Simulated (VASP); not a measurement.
InSe: single point with PBEsol+D3(BJ)

**Measured values to compare with.**

From “The Interaction of Hydrogen with the van der Waals Crystal γ-InSe”, 2020, pmc:7321205, for a bulk crystal of InSe at 300 K: band gap 1.25 eV.

Crystal: InSe.

```
In Se
1.0
     1.98061    1.14350    8.06061
    -1.98061    1.14350    8.06061
     0.00000   -2.28701    8.06061
In Se
2 2
Direct
  0.88747 0.88747 0.88747
  0.00115 0.00115 0.00115
  0.16759 0.16759 0.16759
  0.38779 0.38779 0.38779
```

* Program: VASP 6.6.1
* Task: single point
* Functional: PBEsol
* Dispersion: D3(BJ)
* Potentials or basis: VASP PAW PBE potentials, release 64 (In_d, Se)
* Cutoff: 520 eV
* k mesh: 8 × 8 × 8
* Occupations: fermi-dirac, width 0.05 eV
* Spin: no spin polarisation

```
Pressure                   : 0.1 GPa
Largest force              : 0.021 eV/Å
Band gap on the k mesh     : 0.33 eV
Dispersion energy per atom : -0.309 eV
```

Forces on the atoms (eV/Å):
```
In   0.000  0.000  0.021
In   0.000  0.000 -0.021
Se   0.000  0.000 -0.020
Se   0.000  0.000  0.020
```

Levels at points of the mesh, in eV from the valence-band top:
| k point | band 15 | band 16 | band 17 | band 18 | band 19 | band 20 | band 21 | band 22 | band 23 | band 24 |
| --- | --- | --- | --- | --- | --- | --- | --- | --- | --- | --- |
| (0.00, 0.00, 0.00) | -1.86 | -1.47 | -1.47 | -1.23 | -1.23 | 1.92 | 2.06 | 4.29 | 4.29 | 4.88 |
| (0.50, 0.00, 0.00) | -3.80 | -2.72 | -2.59 | -2.27 | -1.77 | 0.90 | 2.01 | 3.59 | 3.95 | 4.73 |
| (0.50, 0.50, 0.00) | -3.50 | -2.94 | -2.76 | -2.05 | -1.63 | 0.92 | 1.97 | 3.12 | 3.34 | 4.11 |
| (0.50, 0.50, 0.50) | -1.55 | -1.55 | -1.15 | -1.15 | 0.00 | 0.33 | 2.15 | 4.15 | 4.15 | 5.59 |

Wall time 4.6 min on 1 thread of Intel(R) Xeon(R) 6975P-C (Granite Rapids) (shared host), peak memory 0.6 GiB.

A measured gap of InSe is 1.25 eV (300 K; “The Interaction of Hydrogen with the van der Waals Crystal γ-InSe”, 2020, pmc:7321205); the calculated 0.33 eV misses it by -0.92 eV. Spin-orbit coupling on In, Se is left out. The value is that of PBEsol+D3(BJ) on a finite k mesh, which can miss the band edges, without temperature or zero-point motion. Semilocal functionals fall short of measured gaps as a rule.

Caveat: the PAW data sets were made with another functional, which shifts forces and pressure a little; spin-orbit coupling is left out, which moves the levels of the heavy elements.
